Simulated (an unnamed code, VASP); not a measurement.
## Two plane-wave programs on SiTeS

```
Si S Te
1.0
     3.53927    0.00000    0.00000
    -1.76963    3.06509    0.00000
     0.00000    0.00000   29.44393
Si S Te
1 1 1
Cartesian
  0.0000 0.0000 9.1472
  0.0000 2.0434 10.3977
  1.7696 1.0217 7.4550
```

Alike in both runs: task single point; functional PBE; k mesh 12 × 12 × 1; occupations fermi-dirac, width 0.02 eV; no spin polarisation.

|  | VASP | unnamed code |
| --- | --- | --- |
| version | VASP 6.6.1 | unnamed code |
| potentials or method | VASP PAW PBE potentials, release 64 (Si, S, Te) | plane waves, PAW |
| plane-wave cutoff (eV) | 520 | 420 |
| valence electrons in the cell | 16 | 26 |

```tsv
	VASP	unnamed code	unnamed code less VASP
rms of the force components (eV/Å)	0.185	0.173	-0.0125
```

Atom by atom the forces differ by 0.015 eV/Å (rms over components). VASP's potentials hold 16 valence electrons a cell and the unnamed code's 26, so a difference there can come from the potentials and not from the codes. The unnamed code's warnings: xc potential rough in thin density.

Spin-orbit coupling is off throughout.

Cost of the runs:

|  | VASP | unnamed code |
| --- | --- | --- |
| wall time | not given | 4.6 s |
| run on | 1 core | 4 threads |
| processor | Intel Xeon Platinum 8375C (Ice Lake) | Intel Xeon Platinum 8488C (Sapphire Rapids) |
| launch command | `mpirun -np 1 vasp_std > vasp.out` | `dft run input.yaml --threads 4 --pin off --max-ram 5529MiB --backend cpu --events-out ev --progress --plain --runs-dir out` |

Each time is that of a single run on a host shared with other jobs, which can slow it. A run may also have computed things that aren't shown. The unnamed code was a development build. These times show the scale of the cost.
